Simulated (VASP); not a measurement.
# TiO2 (R-3m) in VASP: single point with LDA

Aim: the single point of TiO2 with LDA.

All numbers are computed with VASP 6.6.1; they aren't measurements. Logs are shortened: lines on timing, memory, paths and dates and some standing lists are left out, and cuts for length are marked.

### Step 1. The cell of the first run

Symmetry: R-3m, No. 166, trigonal system. Conventional cell: a = 2.995 Å, b = 2.995 Å, c = 20.945 Å, α = 90.00°, β = 90.00°, γ = 120.00°. Within 2.6 Å of Ti (site symmetry -3m) lie 6 O at 1.98 Å. O (site symmetry 3m) has 3 Ti at 1.98 Å and 3 O at 2.60 Å within 2.6 Å.

### Step 2. Single point, LDA

The input, INCAR:

```
SYSTEM = TiO2
PREC = Accurate
ENCUT = 600
EDIFF = 1E-6
ISMEAR = 0
SIGMA = 0.01
LREAL = .False.
LASPH = .True.
NELM = 120
ALGO = Normal
ISIF = 2
LWAVE = .False.
LCHARG = .True.
LELF = .True.
LVHAR = .True.
NBANDS = 19
GGA_COMPAT = .False.
```

The input, KPOINTS:

```
Automatic mesh
0
Gamma
  6 6 6
  0 0 0
```

The input, POSCAR:

```
TiO2
1.0
    7.1924470000      0.0000000000      0.0000000000
    6.5690148859      2.9290505761      0.0000000000
    6.5690148859      1.3981782601      2.5737977446
Ti O
1 2
Direct
    0.0000000000      0.0000000000      0.0000000000
    0.6204670000      0.6204670000      0.6204670000
    0.3795330000      0.3795330000      0.3795330000
```

Potentials or basis: VASP PAW LDA potentials, release 64 (Ti_sv, O).

Command:

```bash
> cat potpaw_LDA.64/Ti_sv/POTCAR potpaw_LDA.64/O/POTCAR > POTCAR
> mpirun -np 1 vasp_std > vasp.out
```

OUTCAR:

```text
SYSTEM = TiO2
   PREC = Accurate
   ENCUT = 600
   EDIFF = 1E-6
   ISMEAR = 0
   LREAL = .False.
   LASPH = .True.
   NELM = 120
   ISIF = 2

 ion  position               nearest neighbor table
   1  0.000  0.000  0.000-   2 1.98   3 1.98   2 1.98   3 1.98   2 1.98   3 1.98
   2  0.620  0.620  0.620-   1 1.98   1 1.98   1 1.98
   3  0.380  0.380  0.380-   1 1.98   1 1.98   1 1.98

  LATTYP: Found a trigonal (rhomboedric) cell.
 ALAT       =     7.1924470000
 COS(alpha) =     0.9133212780

  Lattice vectors:

 A1 = (   7.1924470000,   0.0000000000,   0.0000000000)
 A2 = (   6.5690148859,   2.9290505761,   0.0000000000)
 A3 = (   6.5690148859,   1.3981782601,   2.5737977446)

Analysis of symmetry for initial positions (statically):
=====================================================================
 Subroutine PRICEL returns:
 Original cell was already a primitive cell.

 Routine SETGRP: Setting up the symmetry group for a
 trigonal (rhombohedral) supercell.

 Subroutine GETGRP returns: Found 12 space group operations
 (whereof 12 operations were pure point group operations)
 out of a pool of 12 trial point group operations.

The static configuration has the point symmetry D_3d.

Analysis of symmetry for dynamics (positions and initial velocities):
=====================================================================
 Subroutine PRICEL returns:
 Original cell was already a primitive cell.

 Routine SETGRP: Setting up the symmetry group for a
 trigonal (rhombohedral) supercell.

 Subroutine GETGRP returns: Found 12 space group operations
 (whereof 12 operations were pure point group operations)
 out of a pool of 12 trial point group operations.

The dynamic configuration has the point symmetry D_3d.

 Subroutine INISYM returns: Found 12 space group operations
 (whereof 12 operations are pure point group operations),
 and found     1 'primitive' translations

----------------------------------------------------------------------------------------

                                     Primitive cell

  volume of cell :      54.2223

  direct lattice vectors                    reciprocal lattice vectors
     7.192447000  0.000000000  0.000000000     0.139034740 -0.311814786 -0.185464699
     6.569014886  2.929050576  0.000000000     0.000000000  0.341407556 -0.185464699
     6.569014886  1.398178260  2.573797745     0.000000000  0.000000000  0.388530918

  length of vectors
     7.192447000  7.192447000  7.192447000     0.388530918  0.388530918  0.388530918

  position of ions in fractional coordinates (direct lattice)
     0.000000000  0.000000000  0.000000000
     0.620467000  0.620467000  0.620467000
     0.379533000  0.379533000  0.379533000

  ion indices of the primitive-cell ions
   primitive index   ion index
                 1           1
                 2           2
                 3           3

----------------------------------------------------------------------------------------

 KPOINTS: Automatic mesh

Automatic generation of k-mesh.
 Grid dimensions read from file:
 generate k-points for:    6    6    6

 Generating k-lattice:

  Cartesian coordinates                     Fractional coordinates (reciprocal lattice)
     0.023172457 -0.051969131 -0.030910783     0.166666667  0.000000000  0.000000000
     0.000000000  0.056901259 -0.030910783     0.000000000  0.166666667  0.000000000
     0.000000000  0.000000000  0.064755153     0.000000000  0.000000000  0.166666667

  Length of vectors
     0.064755153  0.064755153  0.064755153

  Shift w.r.t. Gamma in fractional coordinates (k-lattice)
     0.000000000  0.000000000  0.000000000

 Subroutine IBZKPT returns following result:
 ===========================================

 Found     32 irreducible k-points:

 Following reciprocal coordinates:
            Coordinates               Weight
  0.000000  0.000000  0.000000      1.000000
  0.166667 -0.000000  0.000000      6.000000
  0.333333 -0.000000  0.000000      6.000000
  0.500000  0.000000  0.000000      3.000000
  0.166667  0.166667  0.000000      6.000000
  0.333333  0.166667  0.000000     12.000000
[... 16 lines left out ...]
  0.500000  0.500000  0.166667      6.000000
 -0.333333  0.500000  0.166667     12.000000
 [... further k-points ...]
   k-points           NKPTS =     32   k-points in BZ     NKDIM =     32   number of bands    NBANDS=     19
   number of dos      NEDOS =    301   number of ions     NIONS =      3
   total plane-waves  NPLWV = 216000
   dimension x,y,z NGX =    60 NGY =   60 NGZ =   60
   dimension x,y,z NGXF=   120 NGYF=  120 NGZF=  120
   ions per type =               1   2
   NGX,Y,Z   is equivalent  to a cutoff of  13.87, 13.87, 13.87 a.u.
   NGXF,Y,Z  is equivalent  to a cutoff of  27.74, 27.74, 27.74 a.u.
 SYSTEM =  TiO2
   PREC   = accura    normal or accurate (medium, high low for compatibility)
   ISTART =      0    job   : 0-new  1-cont  2-samecut
   ICHARG =      2    charge: 1-file 2-atom 10-const
   ISPIN  =      1    spin polarized calculation?
   LNONCOLLINEAR =      F non collinear calculations
   LSORBIT =      F    spin-orbit coupling
   LASPH  =      T    aspherical Exc in radial PAW
   ENCUT  =  600.0 eV  44.10 Ry    6.64 a.u.  14.37 14.37 14.37*2*pi/ulx,y,z
   NELM   =    120;   NELMIN=  2; NELMDL= -5     # of ELM steps
   EDIFF  = 0.1E-05   stopping-criterion for ELM
   LREAL  =      F    real-space projection
   EDIFFG = 0.1E-04   stopping-criterion for IOM
   NSW    =      0    number of steps for IOM
   IBRION =     -1    ionic relax: 0-MD 1-quasi-New 2-CG
   NFREE  =      0    steps in history (QN), initial steepest desc. (CG)
   ISIF   =      2    stress and relaxation
   ISYM   =      2    0-nonsym 1-usesym 2-fastsym
   POTIM  = 0.5000    time-step for ionic-motion
   TEBEG  =    0.0;   TEEND  =   0.0 temperature during run
   PSTRESS=    0.0 pullay stress
   NELECT =      24.0000    total number of electrons
   NUPDOWN=      -1.0000    fix difference up-down
   EMIN   =  10.00;   EMAX   =-10.00  energy-range for DOS
   EFERMI =   0.00;   METHOD = LEGACY
   ISMEAR =     0;   SIGMA  =   0.01  broadening in eV -4-tet -1-fermi 0-gaus
   EFERMI_NEDOS =   21; number of points for ismear=-14 and -15
   IALGO  =     38    algorithm
   IMIX   =      4    mixing-type and parameters
     AMIX     =   0.40;   BMIX     =  1.00
     AMIX_MAG =   1.60;   BMIX_MAG =  1.00
  volume/ion in A,a.u.               =      18.07       121.97
  Fermi-wavevector in a.u.,A,eV,Ry     =   1.247630  2.357679 21.178576  1.556581
  Thomas-Fermi vector in A             =   2.381754
   LORBIT       =      0    0 simple, 1 ext, 2 COOP (PROOUT), +10 PAW based schemes
   GGA     = CA    functional components
   LHFCALC =     F    Hartree Fock is set to
   AEXX    =    0.0000 exact exchange contribution
   IVDW    =     0    specifies the selected vdW correction
   LEPSILON=     F    determine dielectric tensor
   LRPA    =     F    only Hartree local field effects (RPA)
 non-spin polarized calculation
 Gauss-broadening in eV      SIGMA  =   0.01
  energy-cutoff  :      600.00
  volume of cell :       54.22
 maximum number of plane-waves:      1840
 NGX is ok and might be reduce to    60

 number of electron      23.9999998 magnetization

 Free energy of the ion-electron system (eV)
  ---------------------------------------------------
  ext. energy  EPLUGINS =         0.00000000
  ---------------------------------------------------
  free energy    TOTEN  =       -28.78080317 eV

  energy without entropy =      -28.78080317  energy(sigma->0) =      -28.78080317

 E-fermi :  -1.2666     XC(G=0):  -8.0533

 val. band max:       -1.4251315921   @ k =  -0.1667   0.1667   0.0000
 cond. band min:       1.1762740705   @ k =   0.1667   0.1667   0.1667
 fundamental gap:      2.6014056626
 Fermi energy:        -1.2665537645

 k-point     1 :       0.0000    0.0000    0.0000
  band No.  band energies     occupation
      1     -57.0716      2.00000
      2     -33.7197      2.00000
      3     -33.4517      2.00000
      4     -33.4517      2.00000
      5     -18.5105      2.00000
      6     -16.6957      2.00000
[... 11 lines left out ...]
     18       5.6710      0.00000
     19       8.7272      0.00000

 k-point     2 :       0.1667   -0.0000    0.0000
  band No.  band energies     occupation
      1     -57.0532      2.00000
      2     -33.6884      2.00000
      3     -33.6034      2.00000
      4     -33.4805      2.00000
      5     -18.1669      2.00000
      6     -16.8684      2.00000
[... 11 lines left out ...]
     18       6.4695      0.00000
     19       9.5621      0.00000

 k-point     3 :       0.3333   -0.0000    0.0000
  band No.  band energies     occupation
      1     -57.0162      2.00000
      2     -33.8992      2.00000
      3     -33.6205      2.00000
      4     -33.5377      2.00000
      5     -17.5970      2.00000
      6     -17.0544      2.00000
[... 11 lines left out ...]
     18       8.2646      0.00000
     19      10.9203      0.00000

 k-point     4 :       0.5000    0.0000    0.0000
  band No.  band energies     occupation
      1     -56.9975      2.00000
      2     -34.0404      2.00000
      3     -33.5875      2.00000
      4     -33.5660      2.00000
      5     -17.5937      2.00000
      6     -16.8371      2.00000
[... 407 lines left out ...]
     18      10.0573      0.00000
     19      11.5231      0.00000

 k-point    23 :       0.5000    0.5000    0.1667
  band No.  band energies     occupation
      1     -57.0162      2.00000
      2     -33.8992      2.00000
      3     -33.6205      2.00000
      4     -33.5377      2.00000
      5     -17.5970      2.00000
      6     -17.0543      2.00000
[... 11 lines left out ...]
     18       8.6103      0.00000
     19      10.0086      0.00000

 k-point    24 :      -0.3333    0.5000    0.1667
  band No.  band energies     occupation
      1     -56.9976      2.00000
      2     -33.9620      2.00000
      3     -33.6504      2.00000
      4     -33.5872      2.00000
      5     -17.4095      2.00000
      6     -17.0271      2.00000
[... 11 lines left out ...]
     18       9.9033      0.00000
     19      11.5053      0.00000

 [... further k-points ...]

------------------------ aborting loop because EDIFF is reached ----------------------------------------

  FORCE on cell =-STRESS in cart. coord.  units (eV):
  Direction    XX          YY          ZZ          XY          YZ          ZX
  --------------------------------------------------------------------------------------
  -------------------------------------------------------------------------------------
  Total       -1.6295407     -2.7435407     -2.7777014      0.2483601      0.0314419      0.1477224
  in kB      -48.1501708    -81.0669864    -82.0763773      7.3386207      0.9290547      4.3649472
  external PRESSURE =     -70.4311782 kB  Pullay stress =       0.0000000 kB

 VOLUME and BASIS-vectors are now :
 -----------------------------------------------------------------------------
  energy-cutoff  :      600.00
  volume of cell :       54.22
      direct lattice vectors                 reciprocal lattice vectors
     7.192447000  0.000000000  0.000000000     0.139034740 -0.311814786 -0.185464699
     6.569014886  2.929050576  0.000000000     0.000000000  0.341407556 -0.185464699
     6.569014886  1.398178260  2.573797745     0.000000000  0.000000000  0.388530918

 POSITION                                       TOTAL-FORCE (eV/Angst)
 -----------------------------------------------------------------------------------
      0.00000      0.00000      0.00000         0.000000      0.000000      0.000000
     12.61439      2.68490      1.59696         0.734041      0.156237      0.092928
      7.71609      1.64233      0.97684        -0.734041     -0.156237     -0.092928
 -----------------------------------------------------------------------------------
    total drift:                                0.000000      0.000000     -0.000000

  FREE ENERGIE OF THE ION-ELECTRON SYSTEM (eV)
  ---------------------------------------------------
  free  energy   TOTEN  =       -28.7808031675 eV

  energy  without entropy=      -28.7808031675  energy(sigma->0) =      -28.78080317
```

Wall time 5.6 min (1 thread of Intel Xeon (Emerald Rapids), shared host); peak memory 0.38 GiB.

Results:

```yaml
Free_energy: -28.7808 eV
Pressure: -7.0 GPa
Largest_force: 0.756 eV/Å
Band_gap_on_the_k_mesh: 2.60 eV (least direct gap 2.77 eV)
```

Forces on the atoms (eV/Å):
```
Ti   0.000  0.000  0.000
O    0.734  0.156  0.093
O   -0.734 -0.156 -0.093
```

Caveat: the cell stands under tension. A k mesh can miss the band edges.
